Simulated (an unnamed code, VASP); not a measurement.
## One calculation of In, two programs

Contents of INCAR:

```
SYSTEM = In
ALGO = Normal
EDIFF = 1E-7
ENCUT = 520
GGA = CA
ISIF = 2
ISMEAR = -1
LASPH = .TRUE.
LCHARG = .FALSE.
LREAL = .FALSE.
LWAVE = .FALSE.
NBANDS = 12
NELM = 80
PREC = Accurate
SIGMA = 0.1
```

Contents of KPOINTS:

```
k-points
0
G
  4 4 5
  0 0 0
```

File POSCAR:

```
In
1.0
   -1.6019898026      1.6281983263      2.4755659685
    1.6281983263     -1.6019898026      2.4755659685
    1.5260503434      1.5260503434     -2.4583443292
In
1
Direct
    0.0000000000      0.0000000000      0.0000000000
```

Input for the unnamed code:

```yaml
crystal:
  lattice:
    - [-1.6019898026, 1.6281983263, 2.4755659685]
    - [1.6281983263, -1.6019898026, 2.4755659685]
    - [1.5260503434, 1.5260503434, -2.4583443292]
  atoms:
    - { symbol: In, position: [0.0, 0.0, 0.0] }
hamiltonian:
  xc: lda
  pseudopotentials:
    kind: paw
    paw:
      In: "pseudopotentials/In.paw"
basis:
  ecutwfc: 420
  fft_grid_basis: typed
kpoints:
  mp_grid: { grid: [4, 4, 5], shift: [0, 0, 0] }
magnetization:
  spin_polarized: false
scf:
  occupations: { method: fermi_dirac, width: 0.1 }
  lower_state_search: "off"
output:
  stress: true
  write_density: true
  write_potential: true
  elf: true
  volumetric_format: npy
```

Alike in both runs: task single point; functional LDA; k mesh 4 × 4 × 5; occupations fermi-dirac, width 0.1 eV; no spin polarisation.

```csv
,VASP,unnamed code
version,VASP 6.6.1,unnamed code
potentials or method,"VASP PAW LDA potentials, release 64 (In_d), cutoff 520 eV","plane waves (420 eV) with PAW, scalar-relativistic"
valence electrons in the cell,13,13
```

|  | VASP | unnamed code | unnamed code less VASP |
| --- | --- | --- | --- |
| pressure (GPa) | -0.2 | -0.2 | -0.04 |
| traceless stress, the component that is largest in VASP (GPa) | 2.86 | 2.84 | -0.017 |

LDA's correlation is that of Perdew and Zunger in VASP and of Perdew and Wang (1992) in the unnamed code.

The k mesh is coarse, so the values compare programs but aren't converged.

How long it took:

|  | unnamed code | VASP |
| --- | --- | --- |
| wall time | 0.59 s | not given |
| run on | 2 threads | 1 core |
| processor | Arm Neoverse V1 | Intel Xeon Platinum 8259CL (Skylake/Cascade Lake) |
| launch command | `dft run input.yaml --threads 2 --pin off --max-ram 5120MiB --backend cpu --events-out ev --progress --plain --runs-dir out` | `mpirun -np 1 vasp_std > vasp.out` |

Each time is that of a single run on a host shared with other jobs, which can slow it. A time includes anything else that the run computed. The unnamed code was a development build. These times show the scale of the cost.
